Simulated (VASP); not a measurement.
# ReCl (Fm-3m) in VASP: single point with r2SCAN

Aim: the single point of ReCl with r2SCAN.

Everything below comes from runs of VASP 6.6.1. Logs are shortened: lines on timing, memory, paths and dates and some standing lists are left out, and cuts for length are marked.

### 1 The cell of the first run

Symmetry: Fm-3m, No. 225, cubic system. Conventional cell: a = 5.393 Å, b = 5.393 Å, c = 5.393 Å, α = 90.00°, β = 90.00°, γ = 90.00°. Re (site symmetry m-3m) has 6 Cl at 2.70 Å within 3.6 Å. Cl (site symmetry m-3m) has 6 Re at 2.70 Å within 3.6 Å.

### 2 Single point, r2SCAN

Contents of POSCAR:

```
ReCl
1.0
    0.0000000000      2.6964634900      2.6964634900
    2.6964634900      0.0000000000      2.6964634900
    2.6964634900      2.6964634900      0.0000000000
Re Cl
1 1
Direct
    0.0000000000      0.0000000000      0.0000000000
    0.5000000000      0.5000000000      0.5000000000
```

Contents of INCAR.step1:

```
SYSTEM = ReCl
PREC     = Accurate       ! precision mode
ENCUT    = 660            ! plane-wave cutoff, eV
ISMEAR   = -1             ! smearing method
SIGMA    = 0.1            ! smearing width, eV
LREAL    = .False.        ! projectors in reciprocal space
LASPH    = .True.         ! aspherical terms in the spheres
NELM     = 120            ! most SCF steps
NBANDS   = 14             ! bands
GGA      = PE             ! functional
ALGO     = Normal         ! electronic algorithm
EDIFF    = 1E-5           ! SCF threshold, eV
LWAVE    = .True.         ! write WAVECAR
LCHARG   = .False.        ! write CHGCAR
GGA_COMPAT= .False.
```

Contents of INCAR.step2:

```
SYSTEM = ReCl
PREC     = Accurate       ! precision mode
ENCUT    = 660            ! plane-wave cutoff, eV
EDIFF    = 1E-6           ! SCF threshold, eV
ISMEAR   = -1             ! smearing method
SIGMA    = 0.1            ! smearing width, eV
LREAL    = .False.        ! projectors in reciprocal space
LASPH    = .True.         ! aspherical terms in the spheres
NELM     = 120            ! most SCF steps
ALGO     = Normal         ! electronic algorithm
ISIF     = 2              ! what is computed and relaxed
LWAVE    = .False.        ! write WAVECAR
LCHARG   = .False.        ! write CHGCAR
METAGGA  = R2SCAN         ! meta-GGA
LMIXTAU  = .True.       
NBANDS   = 14             ! bands
ISTART   = 1            
GGA_COMPAT= .False.
```

Contents of KPOINTS:

```
regular mesh
0
Gamma
  11 11 11
  0 0 0
```

Potentials or basis: VASP PAW PBE potentials, release 64 (Re, Cl).

Command:

```bash
> cat potpaw_PBE.64/Re/POTCAR potpaw_PBE.64/Cl/POTCAR > POTCAR
> cp INCAR.step1 INCAR
> mpirun -np 1 vasp_std > vasp.out
> cp INCAR.step2 INCAR
> mpirun -np 1 vasp_std > vasp.out
```

OUTCAR:

```text
SYSTEM = ReCl
   PREC = Accurate
   ENCUT = 660
   EDIFF = 1E-6
   ISMEAR = -1
   LREAL = .False.
   LASPH = .True.
   NELM = 120
   ISIF = 2
   METAGGA = R2SCAN
   ISTART = 1

 ion  position               nearest neighbor table
   1  0.000  0.000  0.000-   2 2.70   2 2.70   2 2.70   2 2.70   2 2.70   2 2.70
   2  0.500  0.500  0.500-   1 2.70   1 2.70   1 2.70   1 2.70   1 2.70   1 2.70

  LATTYP: Found a face centered cubic cell.
 ALAT       =     5.3929269800

  Lattice vectors:

 A1 = (   0.0000000000,   2.6964634900,   2.6964634900)
 A2 = (   2.6964634900,   0.0000000000,   2.6964634900)
 A3 = (   2.6964634900,   2.6964634900,   0.0000000000)

Analysis of symmetry for initial positions (statically):
=====================================================================
 Subroutine PRICEL returns:
 Original cell was already a primitive cell.

 Routine SETGRP: Setting up the symmetry group for a
 face centered cubic supercell.

 Subroutine GETGRP returns: Found 48 space group operations
 (whereof 48 operations were pure point group operations)
 out of a pool of 48 trial point group operations.

The static configuration has the point symmetry O_h .

Analysis of symmetry for dynamics (positions and initial velocities):
=====================================================================
 Subroutine PRICEL returns:
 Original cell was already a primitive cell.

 Routine SETGRP: Setting up the symmetry group for a
 face centered cubic supercell.

 Subroutine GETGRP returns: Found 48 space group operations
 (whereof 48 operations were pure point group operations)
 out of a pool of 48 trial point group operations.

The dynamic configuration has the point symmetry O_h .

 Subroutine INISYM returns: Found 48 space group operations
 (whereof 48 operations are pure point group operations),
 and found     1 'primitive' translations

----------------------------------------------------------------------------------------

                                     Primitive cell

  volume of cell :      39.2115

  direct lattice vectors                    reciprocal lattice vectors
     0.000000000  2.696463490  2.696463490    -0.185428062  0.185428062  0.185428062
     2.696463490  0.000000000  2.696463490     0.185428062 -0.185428062  0.185428062
     2.696463490  2.696463490  0.000000000     0.185428062  0.185428062 -0.185428062

  length of vectors
     3.813375238  3.813375238  3.813375238     0.321170825  0.321170825  0.321170825

  position of ions in fractional coordinates (direct lattice)
     0.000000000  0.000000000  0.000000000
     0.500000000  0.500000000  0.500000000

  ion indices of the primitive-cell ions
   primitive index   ion index
                 1           1
                 2           2

----------------------------------------------------------------------------------------

 KPOINTS: regular mesh

Automatic generation of k-mesh.
 Grid dimensions read from file:
 generate k-points for:   11   11   11

 Generating k-lattice:

  Cartesian coordinates                     Fractional coordinates (reciprocal lattice)
    -0.016857097  0.016857097  0.016857097     0.090909091  0.000000000  0.000000000
     0.016857097 -0.016857097  0.016857097     0.000000000  0.090909091  0.000000000
     0.016857097  0.016857097 -0.016857097     0.000000000  0.000000000  0.090909091

  Length of vectors
     0.029197348  0.029197348  0.029197348

  Shift w.r.t. Gamma in fractional coordinates (k-lattice)
     0.000000000  0.000000000  0.000000000

 Subroutine IBZKPT returns following result:
 ===========================================

 Found     56 irreducible k-points:

 Following reciprocal coordinates:
            Coordinates               Weight
  0.000000  0.000000  0.000000      1.000000
  0.090909  0.000000  0.000000      8.000000
  0.181818  0.000000  0.000000      8.000000
  0.272727  0.000000  0.000000      8.000000
  0.363636  0.000000  0.000000      8.000000
  0.454545  0.000000  0.000000      8.000000
[... 16 lines left out ...]
 -0.272727  0.181818  0.000000     24.000000
 -0.181818  0.181818  0.000000     12.000000
 [... further k-points ...]
   k-points           NKPTS =     56   k-points in BZ     NKDIM =     56   number of bands    NBANDS=     14
   number of dos      NEDOS =    301   number of ions     NIONS =      2
   total plane-waves  NPLWV =  32768
   dimension x,y,z NGX =    32 NGY =   32 NGZ =   32
   dimension x,y,z NGXF=    64 NGYF=   64 NGZF=   64
   ions per type =               1   1
   NGX,Y,Z   is equivalent  to a cutoff of  13.95, 13.95, 13.95 a.u.
   NGXF,Y,Z  is equivalent  to a cutoff of  27.90, 27.90, 27.90 a.u.
 SYSTEM =  ReCl
   PREC   = accura    normal or accurate (medium, high low for compatibility)
   ISTART =      1    job   : 0-new  1-cont  2-samecut
   ICHARG =      0    charge: 1-file 2-atom 10-const
   ISPIN  =      1    spin polarized calculation?
   LNONCOLLINEAR =      F non collinear calculations
   LSORBIT =      F    spin-orbit coupling
   LASPH  =      T    aspherical Exc in radial PAW
   ENCUT  =  660.0 eV  48.51 Ry    6.96 a.u.   7.99  7.99  7.99*2*pi/ulx,y,z
   NELM   =    120;   NELMIN=  2; NELMDL=  0     # of ELM steps
   EDIFF  = 0.1E-05   stopping-criterion for ELM
   LREAL  =      F    real-space projection
   EDIFFG = 0.1E-04   stopping-criterion for IOM
   NSW    =      0    number of steps for IOM
   IBRION =     -1    ionic relax: 0-MD 1-quasi-New 2-CG
   NFREE  =      0    steps in history (QN), initial steepest desc. (CG)
   ISIF   =      2    stress and relaxation
   ISYM   =      2    0-nonsym 1-usesym 2-fastsym
   POTIM  = 0.5000    time-step for ionic-motion
   TEBEG  =    0.0;   TEEND  =   0.0 temperature during run
   PSTRESS=    0.0 pullay stress
   NELECT =      14.0000    total number of electrons
   NUPDOWN=      -1.0000    fix difference up-down
   EMIN   =  10.00;   EMAX   =-10.00  energy-range for DOS
   EFERMI =   0.00;   METHOD = LEGACY
   ISMEAR =    -1;   SIGMA  =   0.10  broadening in eV -4-tet -1-fermi 0-gaus
   EFERMI_NEDOS =   21; number of points for ismear=-14 and -15
   IALGO  =     38    algorithm
   IMIX   =      4    mixing-type and parameters
     AMIX     =   0.40;   BMIX     =  1.00
     AMIX_MAG =   1.60;   BMIX_MAG =  1.00
  volume/ion in A,a.u.               =      19.61       132.31
  Fermi-wavevector in a.u.,A,eV,Ry     =   1.161394  2.194717 18.352033  1.348836
  Thomas-Fermi vector in A             =   2.297967
   LORBIT       =      0    0 simple, 1 ext, 2 COOP (PROOUT), +10 PAW based schemes
   METAGGA = R2SCAN    functional components
   LHFCALC =     F    Hartree Fock is set to
   AEXX    =    0.0000 exact exchange contribution
   IVDW    =     0    specifies the selected vdW correction
   LEPSILON=     F    determine dielectric tensor
   LRPA    =     F    only Hartree local field effects (RPA)
 non-spin polarized calculation
  energy-cutoff  :      660.00
  volume of cell :       39.21
 maximum number of plane-waves:      1530
   NGX = 15   NGY = 15   NGZ = 15

 number of electron      13.9999999 magnetization

 Free energy of the ion-electron system (eV)
  ---------------------------------------------------
  ext. energy  EPLUGINS =         0.00000000
  ---------------------------------------------------
  free energy    TOTEN  =       -53.53895989 eV

  energy without entropy =      -53.36852853  energy(sigma->0) =      -53.45374421

 E-fermi :   5.9594     XC(G=0): -11.5416

 val. band max:        5.9524324295   @ k =   0.4545   0.2727   0.0000
 cond. band min:       5.9670720898   @ k =   0.2727   0.1818   0.0909
 fundamental gap:      0.0146396603
 Fermi energy:         5.9593683955

 k-point     1 :       0.0000    0.0000    0.0000
  band No.  band energies     occupation
      1     -13.5621      2.00000
      2       0.1310      2.00000
      3       0.1310      2.00000
      4       0.1310      2.00000
      5       4.1907      2.00000
      6       4.1907      2.00000
      7       4.1908      2.00000
      8       4.5728      2.00000
      9       4.7593      1.99999
     10       4.7598      1.99999
     11      15.6918      0.00000
     12      17.3938      0.00000
     13      17.3938      0.00000
     14      17.3939      0.00000

 k-point     2 :       0.0909    0.0000    0.0000
  band No.  band energies     occupation
      1     -13.5161      2.00000
      2      -0.2727      2.00000
      3      -0.0235      2.00000
      4      -0.0235      2.00000
      5       4.2676      2.00000
      6       4.2995      2.00000
      7       4.2995      2.00000
      8       5.0241      1.99983
      9       5.0246      1.99983
     10       5.0373      1.99980
     11      15.4499      0.00000
     12      17.0374      0.00000
     13      17.0374      0.00000
     14      17.1001      0.00000

 k-point     3 :       0.1818    0.0000    0.0000
  band No.  band energies     occupation
      1     -13.3891      2.00000
      2      -1.1199      2.00000
      3      -0.3780      2.00000
      4      -0.3780      2.00000
      5       4.4489      2.00000
      6       4.5846      2.00000
      7       4.5846      2.00000
      8       5.7215      1.83044
      9       5.7219      1.82973
     10       6.1171      0.34224
     11      14.1766      0.00000
     12      15.8905      0.00000
     13      15.8905      0.00000
     14      17.4471      0.00000

 k-point     4 :       0.2727    0.0000    0.0000
  band No.  band energies     occupation
      1     -13.2146      2.00000
      2      -1.9836      2.00000
      3      -0.7571      2.00000
      4      -0.7571      2.00000
      5       4.7689      1.99999
      6       4.9856      1.99988
      7       4.9856      1.99988
      8       6.6407      0.00220
      9       6.6411      0.00219
     10       7.2972      0.00000
     11      12.6138      0.00000
     12      14.4116      0.00000
     13      14.4116      0.00000
     14      18.0531      0.00000

 k-point     5 :       0.3636    0.0000    0.0000
  band No.  band energies     occupation
      1     -13.0450      2.00000
      2      -2.6558      2.00000
      3      -1.0517      2.00000
      4      -1.0516      2.00000
      5       5.2235      1.99873
      6       5.4051      1.99220
      7       5.4051      1.99220
      8       7.5749      0.00000
      9       7.5753      0.00000
     10       8.0875      0.00000
     11      11.5250      0.00000
[... 276 lines left out ...]
 k-point    22 :      -0.3636    0.1818    0.0000
  band No.  band energies     occupation
      1     -12.9539      2.00000
      2      -2.6534      2.00000
      3      -1.2297      2.00000
      4      -1.1911      2.00000
      5       5.3773      1.99409
      6       5.5147      1.97683
      7       5.5606      1.96358
      8       6.5411      0.00593
      9       8.2926      0.00000
     10       9.6050      0.00000
     11      10.3318      0.00000
     12      12.8309      0.00000
     13      12.9271      0.00000
     14      17.1432      0.00000

 k-point    23 :      -0.2727    0.1818    0.0000
  band No.  band energies     occupation
      1     -13.0470      2.00000
      2      -2.4335      2.00000
      3      -1.1132      2.00000
      4      -0.9633      2.00000
      5       5.0502      1.99977
      6       5.1430      1.99943
      7       5.7091      1.84870
      8       5.8417      1.52874
      9       8.2053      0.00000
     10       9.0342      0.00000
     11      11.1560      0.00000
     12      13.0962      0.00000
     13      13.3407      0.00000
     14      16.9255      0.00000

 k-point    24 :      -0.1818    0.1818    0.0000
  band No.  band energies     occupation
      1     -13.1788      2.00000
      2      -2.0461      2.00000
      3      -0.9208      2.00000
      4      -0.6419      2.00000
      5       4.7958      1.99998
      6       4.8120      1.99998
      7       5.2584      1.99820
      8       5.5511      1.96683
      9       7.4915      0.00000
     10       8.0912      0.00000
     11      12.3801      0.00000
     12      13.6326      0.00000
     13      14.3721      0.00000
     14      16.9283      0.00000

 [... further k-points ...]

------------------------ aborting loop because EDIFF is reached ----------------------------------------

  FORCE on cell =-STRESS in cart. coord.  units (eV):
  Direction    XX          YY          ZZ          XY          YZ          ZX
  --------------------------------------------------------------------------------------
  -------------------------------------------------------------------------------------
  Total       -3.8297772     -3.8297772     -3.8297772      0.0000000      0.0000000      0.0000000
  in kB     -156.4841899   -156.4841899   -156.4841899      0.0000000      0.0000000      0.0000000
  external PRESSURE =    -156.4841899 kB  Pullay stress =       0.0000000 kB

 VOLUME and BASIS-vectors are now :
 -----------------------------------------------------------------------------
  energy-cutoff  :      660.00
  volume of cell :       39.21
      direct lattice vectors                 reciprocal lattice vectors
     0.000000000  2.696463490  2.696463490    -0.185428062  0.185428062  0.185428062
     2.696463490  0.000000000  2.696463490     0.185428062 -0.185428062  0.185428062
     2.696463490  2.696463490  0.000000000     0.185428062  0.185428062 -0.185428062

 POSITION                                       TOTAL-FORCE (eV/Angst)
 -----------------------------------------------------------------------------------
      0.00000      0.00000      0.00000         0.000000      0.000000     -0.000000
      2.69646      2.69646      2.69646         0.000000     -0.000000      0.000000
 -----------------------------------------------------------------------------------
    total drift:                                0.000000     -0.000000     -0.000000

  FREE ENERGIE OF THE ION-ELECTRON SYSTEM (eV)
  ---------------------------------------------------
  free  energy   TOTEN  =       -53.5389598854 eV

  energy  without entropy=      -53.3685285322  energy(sigma->0) =      -53.45374421
```

Wall time 2.8 min (1 thread of Intel Xeon 8481C, shared host); peak memory 0.22 GiB.

What came out:

```yaml
Free_energy: -53.5390 eV
Pressure: -15.6 GPa
Band_gap_on_the_k_mesh: zero (bands 7 and 8 overlap by 1.64 eV)
```

Caveat: the cell stands under tension; the PAW data sets were made with another functional, which shifts forces and pressure a little; spin-orbit coupling is left out, which moves the levels of the heavy elements.
